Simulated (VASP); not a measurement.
# Be (P1) in VASP: further runs, part 3 of 3

VASP 6.6.1. The steps go on from the part before.

### 5 Single point, PBE

Contents of INCAR:

```
PREC     = Accurate       # precision mode
ENCUT    = 520            # plane-wave cutoff, eV
EDIFF    = 1E-6           # SCF threshold, eV
ISMEAR   = -1             # smearing method
SIGMA    = 0.24           # smearing width, eV
LREAL    = Auto         
LASPH    = True           # aspherical terms in the spheres
NELM     = 100            # most SCF steps
ALGO     = Normal         # electronic algorithm
ISIF     = 2              # what is computed and relaxed
LWAVE    = False          # write WAVECAR
LCHARG   = True           # write CHGCAR
GGA      = PE             # functional
LELF     = True           # ELF
LVHAR    = True         
NBANDS   = 60             # bands
```

Contents of KPOINTS:

```
regular mesh
0
Gamma
  2 2 2
```

Contents of POSCAR:

```
Be
1.0
    6.9826430000      0.0000000000      0.0000000000
   -3.4913210000      6.0471460000      0.0000000000
    0.0000000000      0.0000000000      7.2945340000
Be
36
Direct
    0.0125432958      0.0211339366      0.0115154717
    0.1051727209      0.2452892654      0.2826225774
   -0.0149367952     -0.0187030378      0.5332211763
    0.0184490499      0.1861539311      0.7679860016
    0.0355176014      0.3704061387     -0.0087874016
    0.1460606743      0.6005146891      0.2677072997
    0.0922303950      0.3873066733      0.5284916076
    0.1316777799      0.6467348399      0.7713035541
    0.0324391061      0.6980483025      0.0403178599
    0.1614984519      0.9267512311      0.2668025127
   -0.0968084700      0.6201437835      0.5614614998
    0.1351192349      0.9503822134      0.7521522280
    0.3625817159     -0.0037869104     -0.0140790351
    0.4555580664      0.2692675189      0.2495018873
    0.3860666068      0.0074084535      0.5197453326
    0.4859730319      0.1664917632      0.7484096996
    0.3049906472      0.2927662074     -0.0312151537
    0.4696316919      0.5975876885      0.2573570841
    0.3574586087      0.2598746582      0.5326316938
    0.3483370706      0.5233873963      0.6948353384
    0.3688432320      0.6658512958     -0.0114332184
    0.5122185468      0.9190616532      0.2661581946
    0.3691264997      0.6915659056      0.4681724700
    0.5156560179      0.8664748627      0.7190726645
    0.6912711623      0.0654192904     -0.0780721565
    0.7706514257      0.2409070328      0.1800114990
    0.7177726442      0.0313205601      0.5010875266
    0.8161225757      0.3664207876      0.7806530205
    0.5776152688      0.2771390008      0.0205907601
    0.7817425359      0.5577341774      0.2264572350
    0.6832643810      0.3480319476      0.4706674888
    0.6034053538      0.4968790236      0.7765677698
    0.6450076890      0.6718541276      0.0251146955
    0.8035425991      0.9385419171      0.2461020814
    0.6516588549      0.6854142433      0.5277650361
    0.7868068867      0.8231817125      0.7752242981
```

Run with:

```console
> cat potpaw_PBE.64/Be/POTCAR > POTCAR
> mpirun -np 1 vasp_std > vasp.out
```

Wall time 7 min (1 thread of Intel Xeon 6975P-C (Granite Rapids), shared host); peak memory 0.41 GiB.

Results (log left out):

- Free energy: -123.3931 eV
- Pressure: 3.0 GPa
- Largest force: 4.633 eV/Å
- Band gap on the k mesh: zero (bands 36 and 37 overlap by 0.52 eV)

Forces in eV/Å, atoms in the order of the input:
```
Be  -0.508 -0.705  0.279
Be   0.615 -0.356 -1.069
Be   0.121  0.488 -1.312
Be   0.107 -0.114 -0.508
Be   0.042  0.214  0.410
Be  -0.402 -0.783 -0.490
Be  -1.992 -0.461 -0.163
Be   1.867 -0.204 -0.296
Be   0.063  0.122 -1.671
Be  -0.779 -0.010  0.177
Be   1.342  2.314  0.775
Be   0.683  0.213  0.549
Be  -1.528 -2.554  0.568
Be  -0.154 -0.700  1.017
Be   0.111 -1.427 -1.424
Be   0.259  0.478  0.648
Be   0.439  1.125 -0.358
Be   0.323 -0.987 -0.636
Be  -2.546  1.520  0.292
Be  -0.014 -0.326  1.686
Be  -1.606  0.339 -0.470
Be  -2.100 -0.283 -1.102
Be  -1.013  0.868  1.599
Be  -1.464 -1.045  0.142
Be   0.930 -0.227  1.260
Be   1.122 -0.290  2.350
Be  -0.066  0.732 -0.046
Be   0.994  0.346 -0.638
Be   1.631  3.475 -2.595
Be  -0.100  0.150  1.685
Be  -0.342 -1.508  0.371
Be   0.696 -0.768 -0.331
Be   1.840  0.256 -0.109
Be   0.998 -0.960  0.337
Be  -0.158 -0.356 -0.818
Be   0.590  1.426 -0.109
```

Stress tensor (GPa, compression positive):
```
 7.17  2.64  3.65
 2.64  2.87  0.04
 3.65  0.04 -0.93
```

Levels at points of the mesh, in eV from the Fermi level:
```csv
k point,band 32,band 33,band 34,band 35,band 36,band 37,band 38,band 39,band 40,band 41
"(0.00, 0.00, 0.00)",-0.58,-0.37,-0.27,-0.15,0.02,0.11,0.35,0.57,0.67,0.94
"(0.50, 0.00, 0.00)",-1.33,-1.01,-0.67,-0.16,0.24,0.31,0.56,0.66,0.89,1.10
"(0.00, 0.50, 0.00)",-1.39,-1.05,-0.64,-0.08,0.06,0.39,0.49,0.76,1.13,1.15
"(0.50, 0.50, 0.00)",-1.03,-0.77,-0.72,-0.58,-0.10,0.44,0.52,0.83,1.10,1.23
"(0.00, 0.00, 0.50)",-1.32,-1.09,-0.95,-0.91,-0.78,-0.29,-0.12,0.14,0.51,1.50
"(0.50, 0.00, 0.50)",-1.49,-0.96,-0.83,-0.75,-0.39,0.15,0.40,1.12,1.32,1.49
"(0.00, 0.50, 0.50)",-1.35,-1.25,-1.01,-0.62,-0.46,0.27,0.46,1.19,1.38,1.52
"(0.50, 0.50, 0.50)",-1.16,-1.08,-0.94,-0.80,-0.68,0.15,0.70,1.24,1.33,1.48
```

Caveat: the k points lie up to 0.52 Å⁻¹ apart, too coarse for converged energies and pressures of a metal; the atoms stand as in a frame of molecular dynamics; forces of over 1 eV/Å act on the atoms, so gaps and moduli don't describe the material at rest.

### 6 Single point, PBE

Contents of INCAR:

```
SYSTEM = Be
PREC = Accurate
ENCUT = 520
EDIFF = 1E-6
ISMEAR = -1
SIGMA = 0.24
LREAL = Auto
LASPH = .TRUE.
NELM = 80
ALGO = Normal
ISIF = 2
LWAVE = .FALSE.
LCHARG = .FALSE.
GGA = PE
NBANDS = 60
```

Contents of KPOINTS:

```
Automatic mesh
0
G
  2 2 2
  0 0 0
```

Contents of POSCAR:

```
Be
1.0
    6.9826430000      0.0000000000      0.0000000000
   -3.4913210000      6.0471460000      0.0000000000
    0.0000000000      0.0000000000      7.2945340000
Be
36
Direct
   -0.0008839843     -0.0131963078     -0.0169579030
    0.1517871739      0.2526481087      0.2013425395
    0.0266856070      0.0333215041      0.4848013595
    0.0733352160      0.2250648488      0.7406915918
    0.0338884715      0.3962199689     -0.0001782156
    0.1524624837      0.5921801789      0.2379041622
   -0.0097153639      0.4078287510      0.5196904970
    0.1618415821      0.5931227723      0.7501507293
    0.0081092204      0.6852488761     -0.0046884421
    0.1505035184      0.9741620262      0.2502284587
    0.0345605042      0.7179585213      0.5350170415
    0.1745493745      0.9770559533      0.7707003628
    0.3528225150     -0.0241932310     -0.0083624259
    0.4829075132      0.2596927542      0.2820056771
    0.3428126188      0.0222088238      0.5129594296
    0.4882360647      0.2104298457      0.7767596943
    0.2716196784      0.2591635790     -0.0252929111
    0.4847390454      0.5785373795      0.3271901947
    0.3466303112      0.3944340024      0.5562658286
    0.4219052579      0.5533188714      0.8095239531
    0.3545162336      0.7098059151      0.0067996119
    0.4551035180      0.8943392470      0.2216179951
    0.3238967097      0.6705642629      0.5126578339
    0.4559049961      0.8750904972      0.7352217427
    0.6653310707     -0.0208032020     -0.0206044690
    0.7802473305      0.1831938571      0.2372324264
    0.6578561996      0.0096739851      0.4673088096
    0.8322530091      0.3166783140      0.7723454302
    0.6440263057      0.3819487739      0.0351633154
    0.8450753619      0.5889059070      0.2709837256
    0.6299213250      0.3187950150      0.5217468313
    0.7353088735      0.5477294578      0.7627080770
    0.6241734415      0.6341669277      0.0407702535
    0.7763852349      0.8479371922      0.2550402808
    0.6421768467      0.6787664793      0.5841085942
    0.8337558191      0.8666402300      0.7542085622
```

Potentials or basis: VASP PAW PBE potentials, release 64 (Be).

Run with:

```console
> cat potpaw_PBE.64/Be/POTCAR > POTCAR
> mpirun -np 1 vasp_std > vasp.out
```

It took 7.4 min on 1 thread of Intel Xeon 6975P-C (Granite Rapids), shared host; peak memory 0.41 GiB.

Results (log left out):

```
Free energy            : -124.2412 eV
Pressure               : 2.4 GPa
Largest force          : 3.597 eV/Å
Band gap on the k mesh : zero (bands 36 and 37 overlap by 0.69 eV)
```

Forces in eV/Å, atoms in the order of the input:
```
Be  -1.228 -0.051  1.720
Be  -1.870  0.575  2.685
Be  -0.607  0.078  0.568
Be  -0.118  0.081  0.312
Be   0.541 -0.994  0.263
Be  -0.233 -0.538  0.928
Be   0.529 -1.451 -1.259
Be  -1.322 -1.003  0.945
Be  -0.266 -0.096 -0.118
Be   0.795 -1.992 -0.522
Be  -0.776  0.213 -0.198
Be  -0.625 -0.822 -0.836
Be  -1.086  2.227  0.187
Be  -0.862 -0.754 -0.924
Be   0.186 -0.240 -0.332
Be   0.016  0.507 -0.071
Be   2.894  1.325 -0.918
Be  -0.194 -0.285 -1.468
Be   0.566 -2.082 -0.474
Be   0.979  0.179 -0.405
Be   0.250 -2.208 -0.636
Be   0.625  0.571  1.872
Be   0.374  1.142 -0.812
Be   0.274  1.185  0.152
Be   0.588  0.628 -0.125
Be   0.041  1.745 -0.364
Be   0.348 -0.676  1.686
Be  -1.053 -0.810  0.058
Be   2.384 -2.293 -1.149
Be  -1.086 -1.203 -0.003
Be   1.513  1.521  0.621
Be   0.766 -0.860  1.105
Be  -0.448  1.995 -0.012
Be  -0.237  2.637  0.186
Be  -1.055  0.298 -3.426
Be  -0.602  1.450  0.767
```

Stress tensor (GPa, compression positive):
```
-1.28  2.33 -0.37
 2.33  5.45  2.62
-0.37  2.62  2.89
```

Levels at points of the mesh, in eV from the Fermi level:
| k point | band 33 | band 34 | band 35 | band 36 | band 37 | band 38 | band 39 | band 40 |
| --- | --- | --- | --- | --- | --- | --- | --- | --- |
| (0.00, 0.00, 0.00) | -0.41 | -0.17 | -0.14 | 0.08 | 0.19 | 0.21 | 0.40 | 0.53 |
| (0.50, 0.00, 0.00) | -1.20 | -0.81 | -0.54 | 0.36 | 0.49 | 0.91 | 0.96 | 1.15 |
| (0.00, 0.50, 0.00) | -1.00 | -0.85 | -0.65 | 0.21 | 0.34 | 0.68 | 0.92 | 1.03 |
| (0.50, 0.50, 0.00) | -0.91 | -0.88 | -0.55 | -0.22 | 0.09 | 0.49 | 0.84 | 1.22 |
| (0.00, 0.00, 0.50) | -1.28 | -1.13 | -0.92 | -0.47 | -0.33 | -0.11 | 0.07 | 0.54 |
| (0.50, 0.00, 0.50) | -1.16 | -1.09 | -0.90 | -0.45 | 0.46 | 0.80 | 0.95 | 1.29 |
| (0.00, 0.50, 0.50) | -1.43 | -1.21 | -0.77 | -0.58 | 0.50 | 1.00 | 1.20 | 1.32 |
| (0.50, 0.50, 0.50) | -1.46 | -1.11 | -1.00 | -0.75 | 0.67 | 0.93 | 1.09 | 1.35 |

Caveat: the k points lie up to 0.52 Å⁻¹ apart, too coarse for converged energies and pressures of a metal; the atoms stand as in a frame of molecular dynamics; forces of over 1 eV/Å act on the atoms, so gaps and moduli don't describe the material at rest.

### 7 Single point, PBE

Contents of INCAR:

```
PREC = Accurate
ENCUT = 520
EDIFF = 1E-6
ISMEAR = -1
SIGMA = 0.24
LREAL = Auto
LASPH = True
NELM = 100
ALGO = Normal
ISIF = 2
LWAVE = False
LCHARG = False
GGA = PE
NBANDS = 60
```

Contents of KPOINTS:

```
regular mesh
0
Gamma
  2 2 2
```

Contents of POSCAR:

```
Be
1.0
    6.9826430000      0.0000000000      0.0000000000
   -3.4913210000      6.0471460000      0.0000000000
    0.0000000000      0.0000000000      7.2945340000
Be
36
Direct
    0.0194095353      0.0443184272      0.0253477467
    0.1237610364      0.2659105634      0.2888189979
   -0.0036182526      0.0388778442      0.4912171223
    0.0599108432      0.2224189725      0.7740316242
   -0.0012591245      0.3604675660     -0.0128589434
    0.1185924893      0.5809517415      0.2494196339
   -0.0250737271      0.4094493502      0.4777824053
    0.1409638827      0.5481594127      0.7605146538
    0.0137739843      0.7318659083      0.0245663397
    0.1697174073      0.9675638723      0.2502421676
    0.0563160480      0.7505854828      0.4835401412
    0.1466765039      0.9296451582      0.7875211768
    0.3831904891      0.0050933118      0.0230857790
    0.4927779643      0.2607014946      0.2853095208
    0.3736684152      0.0464847384      0.5003335374
    0.4659508945      0.2321094943      0.7859309450
    0.3689224533      0.3350175438      0.0636366902
    0.4563041334      0.5990594571      0.2754528254
    0.3502626298      0.3459317834      0.5211573488
    0.4682430065      0.5541953179      0.8256181958
    0.3452232622      0.6885562214     -0.0054698491
    0.4663276466      0.8768599270      0.2477197310
    0.3094971066      0.6879939727      0.4917791870
    0.4167032027      0.8686081004      0.7105046052
    0.6626066057      0.0056555605      0.0241961995
    0.7838537197      0.2537064592      0.2766317903
    0.7039144588      0.0382329119      0.5563206642
    0.7878852351      0.2599077317      0.7653264760
    0.7014115458      0.3464609586      0.0264444583
    0.7985355257      0.5837299116      0.2668436394
    0.6549387997      0.3380106913      0.5070920226
    0.7826851088      0.5699878918      0.7530158883
    0.6690694068      0.7161394813      0.0811703667
    0.8012758158      0.9202026874      0.2860635100
    0.7093299334      0.7391751415      0.5207734997
    0.7838450822      0.9078828260      0.8384634303
```

Run with:

```console
> cat potpaw_PBE.64/Be/POTCAR > POTCAR
> mpirun -np 1 vasp_std > vasp.out
```

Run time: 9.9 min. Hardware: 1 thread of Intel Xeon 6975P-C (Granite Rapids), shared host; peak memory 0.41 GiB.

It converged, with:

```yaml
Free_energy: -126.4293 eV
Pressure: 0.1 GPa
Largest_force: 3.504 eV/Å
Band_gap_on_the_k_mesh: zero (bands 36 and 37 overlap by 0.78 eV)
```

Forces on the atoms (eV/Å):
```
Be   0.140  0.039  0.754
Be  -0.049  0.396 -1.293
Be   1.743  0.208  1.832
Be   1.852 -0.401 -1.052
Be   0.631  0.223  2.123
Be   0.003  0.529 -0.747
Be   1.260 -0.274  2.181
Be  -0.767  0.981 -0.776
Be   0.237 -1.168 -0.160
Be  -0.604 -0.177  0.428
Be  -0.684 -0.640  1.077
Be  -0.951  0.076 -0.841
Be  -2.035  1.004 -0.474
Be  -1.068 -0.238 -1.296
Be  -0.430 -0.929  0.436
Be  -0.158  0.275 -0.259
Be  -0.766  0.132 -0.940
Be   0.392 -2.074  1.155
Be  -0.364  0.456  0.568
Be   0.058  0.341 -1.730
Be  -0.269  0.210  1.078
Be  -0.902  1.432  0.463
Be   1.439 -0.582 -0.538
Be   0.366  0.867  2.647
Be   0.557  1.483  0.897
Be   0.632 -1.052 -1.160
Be  -0.130  0.088 -1.545
Be  -0.212  0.168  0.144
Be  -1.486  0.538 -0.257
Be   0.055 -0.246  0.463
Be   0.528  1.034  1.660
Be   0.237  0.292  0.359
Be   0.563 -0.557 -2.621
Be  -0.335  0.441 -0.470
Be  -0.349 -1.512  1.004
Be   0.864 -1.363 -3.110
```

Stress tensor (GPa, compression positive):
```
-0.36  1.18 -0.16
 1.18 -0.34  0.19
-0.16  0.19  1.14
```

Levels at points of the mesh, in eV from the Fermi level:
```
           k point  band 33  band 34  band 35  band 36  band 37  band 38  band 39  band 40
(0.00, 0.00, 0.00)    -0.52    -0.29    -0.03     0.08     0.17     0.35     0.49     0.60
(0.50, 0.00, 0.00)    -0.93    -0.67    -0.42     0.12     0.46     0.89     1.12     1.24
(0.00, 0.50, 0.00)    -0.78    -0.61    -0.40    -0.03     0.48     1.02     1.05     1.17
(0.50, 0.50, 0.00)    -0.95    -0.71    -0.49    -0.38     0.52     0.80     1.09     1.30
(0.00, 0.00, 0.50)    -1.37    -1.15    -0.95    -0.89    -0.66    -0.41     0.12     0.43
(0.50, 0.00, 0.50)    -1.25    -1.12    -0.91    -0.68     0.78     1.13     1.24     1.55
(0.00, 0.50, 0.50)    -1.18    -1.17    -0.93    -0.87     0.77     1.25     1.35     1.54
(0.50, 0.50, 0.50)    -1.35    -1.28    -1.12    -0.90     1.03     1.24     1.39     1.59
```

Caveat: the k points lie up to 0.52 Å⁻¹ apart, too coarse for converged energies and pressures of a metal; the atoms stand as in a frame of molecular dynamics; forces of over 1 eV/Å act on the atoms, so gaps and moduli don't describe the material at rest.

### 8 The runs side by side

| cell | gap on the mesh (eV) | pressure (GPa) | largest force (eV/Å) |
| --- | --- | --- | --- |
| as given, atomic positions A | none | 9.6 | 5.15 |
| as given, atomic positions B | none | 5.8 | 4.08 |
| as given, atomic positions C | none | 8.1 | 4.87 |
| as given, atomic positions D | none | 3.0 | 4.63 |
| as given, atomic positions E | none | 2.4 | 3.60 |
| as given, atomic positions F | none | 0.1 | 3.50 |

Alike in all rows: task single point; level PBE; potentials or basis VASP PAW PBE potentials, release 64 (Be); no spin polarisation; k mesh 2 × 2 × 2; cutoff (eV) 520; smearing fermi-dirac 0.24 eV.

Caveats: all runs use coarse meshes; forces of over 1 eV/Å act on the atoms, so gaps and moduli don't describe the material at rest; the atoms stand as in a frame of molecular dynamics (at least some runs).

Total energies depend on the potentials used, so only differences within one code and one set of settings carry meaning.
